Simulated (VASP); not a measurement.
# C (P6_3/mmc) in VASP: a series of runs, part 2 of 2

VASP 6.6.1.

### Step 4. Single point, revPBE

This run uses another cell than the first one, of 5.90 Å³/atom.

INCAR reads:

```
ALGO = Normal
EDIFF = 1E-6
ENCUT = 520
GGA = RE
ISIF = 2
ISMEAR = -1
LASPH = T
LCHARG = T
LELF = T
LREAL = F
LVHAR = T
LWAVE = F
NBANDS = 36
NELM = 60
PREC = Accurate
SIGMA = 0.05
```

KPOINTS reads:

```
k-points
0
Gamma
  12 12 3
```

POSCAR reads:

```
C
1.0
    2.5552893324      0.0000000000      0.0000000000
   -1.2776446662      2.2129454759      0.0000000000
    0.0000000000      0.0000000000     12.5182936458
C
12
Direct
    0.6666666667      0.3333333333      0.3541700000
    0.3333333333      0.6666666667      0.8541700000
    0.6666666667      0.3333333333      0.1458300000
    0.3333333333      0.6666666667      0.6458300000
    0.6666666667      0.3333333333      0.4791700000
    0.3333333333      0.6666666667      0.9791700000
    0.6666666667      0.3333333333      0.0208300000
    0.3333333333      0.6666666667      0.5208300000
    0.0000000000      0.0000000000      0.8125000000
    0.0000000000      0.0000000000      0.3125000000
    0.0000000000      0.0000000000      0.6875000000
    0.0000000000      0.0000000000      0.1875000000
```

Potentials or basis: VASP PAW PBE potentials, release 64 (C).

On the command line:

```console
$ cat potpaw_PBE.64/C/POTCAR > POTCAR
$ mpirun -np 1 vasp_std > vasp.out
```

OUTCAR:

```text
EDIFF = 1E-6
   ENCUT = 520
   GGA = RE
   ISIF = 2
   ISMEAR = -1
   LASPH = T
   LREAL = F
   NELM = 60
   PREC = Accurate

 ion  position               nearest neighbor table
   1  0.667  0.333  0.354-   5 1.56  10 1.56  10 1.56  10 1.56
   2  0.333  0.667  0.854-   6 1.56   9 1.56   9 1.56   9 1.56
   3  0.667  0.333  0.146-   7 1.56  12 1.56  12 1.56  12 1.56
   4  0.333  0.667  0.646-   8 1.56  11 1.56  11 1.56  11 1.56
   5  0.667  0.333  0.479-   8 1.56   8 1.56   8 1.56   1 1.56
   6  0.333  0.667  0.979-   7 1.56   7 1.56   7 1.56   2 1.56
   7  0.667  0.333  0.021-   6 1.56   6 1.56   6 1.56   3 1.56
   8  0.333  0.667  0.521-   5 1.56   5 1.56   5 1.56   4 1.56
   9  0.000  0.000  0.812-  11 1.56   2 1.56   2 1.56   2 1.56
  10  0.000  0.000  0.312-  12 1.56   1 1.56   1 1.56   1 1.56
  11  0.000  0.000  0.688-   9 1.56   4 1.56   4 1.56   4 1.56
  12  0.000  0.000  0.188-  10 1.56   3 1.56   3 1.56   3 1.56

  LATTYP: Found a hexagonal cell.
 ALAT       =     2.5552893324
 C/A-ratio  =     4.8989730779

  Lattice vectors:

 A1 = (   2.5552893324,   0.0000000000,   0.0000000000)
 A2 = (  -1.2776446662,   2.2129454759,   0.0000000000)
 A3 = (   0.0000000000,   0.0000000000,  12.5182936458)

Analysis of symmetry for initial positions (statically):
=====================================================================
 Subroutine PRICEL returns:
 Original cell was already a primitive cell.

 Routine SETGRP: Setting up the symmetry group for a
 hexagonal supercell.

 Subroutine GETGRP returns: Found 24 space group operations
 (whereof 12 operations were pure point group operations)
 out of a pool of 24 trial point group operations.

The static configuration has the point symmetry D_3d.
 The point group associated with its full space group is D_6h.

Analysis of symmetry for dynamics (positions and initial velocities):
[... 154 lines left out ...]
  Fermi-wavevector in a.u.,A,eV,Ry     =   1.438257  2.717912 28.144796  2.068584
  Thomas-Fermi vector in A             =   2.557244
   LORBIT       =      0    0 simple, 1 ext, 2 COOP (PROOUT), +10 PAW based schemes
   GGA     = RE    functional components
   LHFCALC =     F    Hartree Fock is set to
   AEXX    =    0.0000 exact exchange contribution
   IVDW    =     0    specifies the selected vdW correction
   LEPSILON=     F    determine dielectric tensor
   LRPA    =     F    only Hartree local field effects (RPA)
 non-spin polarized calculation
  energy-cutoff  :      520.00
  volume of cell :       70.79
 maximum number of plane-waves:      1936
 NGX is ok and might be reduce to    20

 number of electron      47.9999994 magnetization

 Free energy of the ion-electron system (eV)
  ---------------------------------------------------
  ext. energy  EPLUGINS =         0.00000000
  ---------------------------------------------------
  free energy    TOTEN  =      -104.15074545 eV

  energy without entropy =     -104.15074545  energy(sigma->0) =     -104.15074545

 E-fermi :  10.3371     XC(G=0): -12.9900

 val. band max:        9.3512294418   @ k =   0.0000   0.0000   0.0000
 cond. band min:      13.6227991043   @ k =   0.3333   0.0000   0.0000
 fundamental gap:      4.2715696625
 Fermi energy:        10.3370545157

 k-point     1 :       0.0000    0.0000    0.0000
  band No.  band energies     occupation
      1     -11.7640      2.00000
      2     -11.0378      2.00000
      3     -10.9941      2.00000
      4      -8.8375      2.00000
      5      -8.8157      2.00000
      6      -6.1990      2.00000
[... 925 lines left out ...]
     35      18.2003      0.00000
     36      18.8238      0.00000

 [... further k-points ...]
[... 5 lines left out ...]
  --------------------------------------------------------------------------------------
  -------------------------------------------------------------------------------------
  Total       -5.1350192     -5.1350192     -1.8937439      0.0000000      0.0000000     -0.0000000
  in kB     -116.2242418   -116.2242418    -42.8623421      0.0000000      0.0000000     -0.0000000
  external PRESSURE =     -91.7702752 kB  Pullay stress =       0.0000000 kB

 VOLUME and BASIS-vectors are now :
 -----------------------------------------------------------------------------
  energy-cutoff  :      520.00
  volume of cell :       70.79
      direct lattice vectors                 reciprocal lattice vectors
     2.555289332  0.000000000  0.000000000     0.391345116  0.225943208  0.000000000
    -1.277644666  2.212945476  0.000000000     0.000000000  0.451886416  0.000000000
     0.000000000  0.000000000 12.518293646     0.000000000  0.000000000  0.079883092

 POSITION                                       TOTAL-FORCE (eV/Angst)
 -----------------------------------------------------------------------------------
      1.27764      0.73765      4.43360         0.000000     -0.000000      0.284670
     -0.00000      1.47530     10.69275        -0.000000      0.000000      0.284670
      1.27764      0.73765      1.82554         0.000000     -0.000000     -0.284670
     -0.00000      1.47530      8.08469        -0.000000      0.000000     -0.284670
      1.27764      0.73765      5.99839         0.000000      0.000000     -0.025404
     -0.00000      1.47530     12.25754        -0.000000     -0.000000     -0.025404
      1.27764      0.73765      0.26076         0.000000      0.000000      0.025404
     -0.00000      1.47530      6.51990        -0.000000     -0.000000      0.025404
      0.00000      0.00000     10.17111         0.000000      0.000000      0.309826
      0.00000      0.00000      3.91197        -0.000000     -0.000000      0.309826
      0.00000      0.00000      8.60633         0.000000      0.000000     -0.309826
      0.00000      0.00000      2.34718        -0.000000     -0.000000     -0.309826
 -----------------------------------------------------------------------------------
    total drift:                               -0.000000      0.000000      0.000000

  FREE ENERGIE OF THE ION-ELECTRON SYSTEM (eV)
  ---------------------------------------------------
  free  energy   TOTEN  =      -104.1507454523 eV

  energy  without entropy=     -104.1507454523  energy(sigma->0) =     -104.15074545
```

stdout:

```text
POSCAR found type information on POSCAR C
 POSCAR found :  1 types and      12 ions
 scaLAPACK will be used
 -----------------------------------------------------------------------------
|                                                                             |
|                                                                             |
|     You enforced a specific xc type in the INCAR file but a different       |
|     I HOPE YOU KNOW WHAT YOU ARE DOING!                                     |
|                                                                             |
 -----------------------------------------------------------------------------

 LDA part: xc-table for (Slater+PW92), standard interpolation
 POSCAR, INCAR and KPOINTS ok, starting setup
 FFT: planning ... GRIDC
 FFT: planning ... GRID_SOFT
 FFT: planning ... GRID
 WAVECAR not read
 entering main loop
```

It took 73 s on 1 thread of AMD EPYC 7R13 (Zen 3), shared host; peak memory 0.18 GiB.

What came out:

```yaml
Free_energy: -104.1507 eV
Pressure: -9.2 GPa
Largest_force: 0.310 eV/Å
Band_gap_on_the_k_mesh: 4.27 eV (least direct gap 5.21 eV)
```

Forces on the atoms (eV/Å):
```
C    0.000  0.000  0.285
C    0.000  0.000  0.285
C    0.000  0.000 -0.285
C    0.000  0.000 -0.285
C    0.000  0.000 -0.025
C    0.000  0.000 -0.025
C    0.000  0.000  0.025
C    0.000  0.000  0.025
C    0.000  0.000  0.310
C    0.000  0.000  0.310
C    0.000  0.000 -0.310
C    0.000  0.000 -0.310
```

Caveat: the stress differs along the axes, from -12 to -4 GPa; the PAW data sets were made with another functional, which shifts forces and pressure a little. As with any semilocal functional, this revPBE gap is likely too small.

### Step 5. Single point, revPBE

This run uses another cell than the first one, of 6.01 Å³/atom.

INCAR reads:

```
ALGO = Normal
EDIFF = 1E-7
ENCUT = 520
GGA = RE
ISIF = 2
ISMEAR = -1
LASPH = T
LCHARG = F
LREAL = F
LWAVE = F
NBANDS = 36
NELM = 100
PREC = Accurate
SIGMA = 0.05
```

KPOINTS is that of step 4.

Edit POSCAR of step 4 so:

```diff
@@ -2,5 +2,5 @@
 1.0
-    2.5552893324      0.0000000000      0.0000000000
-   -1.2776446662      2.2129454759      0.0000000000
-    0.0000000000      0.0000000000     12.5182936458
+    2.5715654994      0.0000000000      0.0000000000
+   -1.2857827497      2.2270410500      0.0000000000
+    0.0000000000      0.0000000000     12.5980301500
 C
```

On the command line:

```console
$ cat potpaw_PBE.64/C/POTCAR > POTCAR
$ mpirun -np 1 vasp_std > vasp.out
```

Wall time 75 s (1 thread of AMD EPYC 7R13 (Zen 3), shared host); peak memory 0.18 GiB.

It converged, with:

- Free energy: -104.0441 eV
- Pressure: -16.3 GPa
- Largest force: 0.300 eV/Å
- Band gap on the k mesh: 4.22 eV (least direct gap 5.17 eV)

Forces in eV/Å, atoms in the order of the input:
```
C    0.000  0.000  0.274
C    0.000  0.000  0.274
C    0.000  0.000 -0.274
C    0.000  0.000 -0.274
C    0.000  0.000 -0.025
C    0.000  0.000 -0.025
C    0.000  0.000  0.025
C    0.000  0.000  0.025
C    0.000  0.000  0.300
C    0.000  0.000  0.300
C    0.000  0.000 -0.300
C    0.000  0.000 -0.300
```

Stress tensor (GPa, compression positive):
```
-18.65   0.00   0.00
  0.00 -18.65   0.00
  0.00   0.00 -11.68
```

Levels at points of the mesh, in eV from the valence-band top:
```csv
k point,band 22,band 23,band 24,band 25,band 26,band 27
"(0.00, 0.00, 0.00)",-0.14,0.00,0.00,5.17,5.17,5.51
"(0.50, 0.00, 0.00)",-3.84,-3.44,-2.74,4.39,4.95,5.12
```

Caveat: the stress differs along the axes, from -19 to -12 GPa; the PAW data sets were made with another functional, which shifts forces and pressure a little. A k mesh can miss the band edges.

### Step 6. Overview

| level | cell | gap on the mesh (eV) | pressure (GPa) | largest force (eV/Å) |
| --- | --- | --- | --- | --- |
| PBE | a = 2.520, b = 2.520, c = 12.429 Å, angles 90.0, 90.0, 120.0°, 12 atoms, atomic positions A | 4.44 | 0.7 | - |
| revPBE | a = 2.539, b = 2.539, c = 12.438 Å, angles 90.0, 90.0, 120.0°, 12 atoms, atomic positions B | 4.32 | -1.3 | 0.32 |
| revPBE | a = 2.555, b = 2.555, c = 12.518 Å, angles 90.0, 90.0, 120.0°, 12 atoms, atomic positions B | 4.27 | -9.2 | 0.31 |
| revPBE | a = 2.572, b = 2.572, c = 12.598 Å, angles 90.0, 90.0, 120.0°, 12 atoms, atomic positions B | 4.22 | -16.3 | 0.30 |

Alike in all rows: task single point; potentials or basis VASP PAW PBE potentials, release 64 (C); no spin polarisation; k mesh 12 × 12 × 3; cutoff (eV) 520; smearing fermi-dirac 0.05 eV.

Caveats: the PAW data sets were made with another functional, which shifts forces and pressure a little (at least some runs); the stress differs along the axes, from -4 to 4 GPa (at least some runs); the stress differs along the axes, from -12 to -4 GPa (at least some runs); the stress differs along the axes, from -19 to -12 GPa (at least some runs).

Total energies depend on the potentials used, so only differences within one code and one set of settings carry meaning.
